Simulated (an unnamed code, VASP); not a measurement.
**One calculation of BeS, two programs**

File POSCAR:

```
BeS
1.0
    0.0000000000      2.5114737379      2.5114737379
    2.5114737379      0.0000000000      2.5114737379
    2.5114737379      2.5114737379      0.0000000000
Be S
1 1
Direct
    0.0000000000      0.0000000000      0.0000000000
    0.2500000000      0.2500000000      0.2500000000
```

Contents of INCAR.step1:

```
PREC = Accurate
ENCUT = 520
ISMEAR = 0
SIGMA = 0.01
LREAL = F
LASPH = T
NELM = 80
NBANDS = 11
GGA = PE
ALGO = Normal
EDIFF = 1E-4
LWAVE = T
LCHARG = F
```

INCAR.step2

```
PREC = Accurate
ENCUT = 520
EDIFF = 1E-7
ISMEAR = 0
SIGMA = 0.01
LREAL = F
LASPH = T
NELM = 80
ALGO = Normal
ISIF = 2
LWAVE = F
LCHARG = F
METAGGA = R2SCAN
LMIXTAU = T
NBANDS = 11
ISTART = 1
```

Contents of KPOINTS:

```
Automatic mesh
0
Gamma
  10 10 10
```

Input for the unnamed code:

```yaml
crystal:
  lattice:
    - [0.0, 2.5114737379, 2.5114737379]
    - [2.5114737379, 0.0, 2.5114737379]
    - [2.5114737379, 2.5114737379, 0.0]
  atoms:
    - { symbol: Be, position: [0.0, 0.0, 0.0] }
    - { symbol: S, position: [0.25, 0.25, 0.25] }
kpoints:
  mp_grid: { grid: [10, 10, 10] }
  band_path:
    path:
      - [0.0, 0.0, 0.0]
      - [-0.5, -0.5, 0.0]
      - [-0.375, -0.375, 0.25]
      - [-0.375, 0.0, 0.375]
      - [0.0, 0.0, 0.5]
      - [-0.5, -0.25, 0.25]
      - [-0.0375, 0.0, 0.0375]
    npoints: 1
hamiltonian:
  xc: r2scan
scf:
  occupations: { method: fixed }
  n_extra_bands: 4
output:
  forces: true
  stress: true
  eigenvalues: true
```

Change from the starting cell: hydrostatic strain +3.2%.

Alike in both runs: task single point; functional r2SCAN; k mesh 10 × 10 × 10; no spin polarisation.

|  | VASP | unnamed code |
| --- | --- | --- |
| version | VASP 6.6.1 | unnamed code |
| potentials or method | VASP PAW PBE potentials, release 64 (Be, S) | plane waves, PAW |
| plane-wave cutoff (eV) | 520 | 500 |
| occupations | gaussian, width 0.01 eV | fixed |
| valence electrons in the cell | 8 | 8 |

```tsv
	VASP	unnamed code	unnamed code less VASP
gap on the k mesh at the Fermi level (eV)	3.78	3.77	-0.009
pressure (GPa)	-7.5	-7.7	-0.16
```

VASP's potentials were made for PBE, not for r2SCAN.
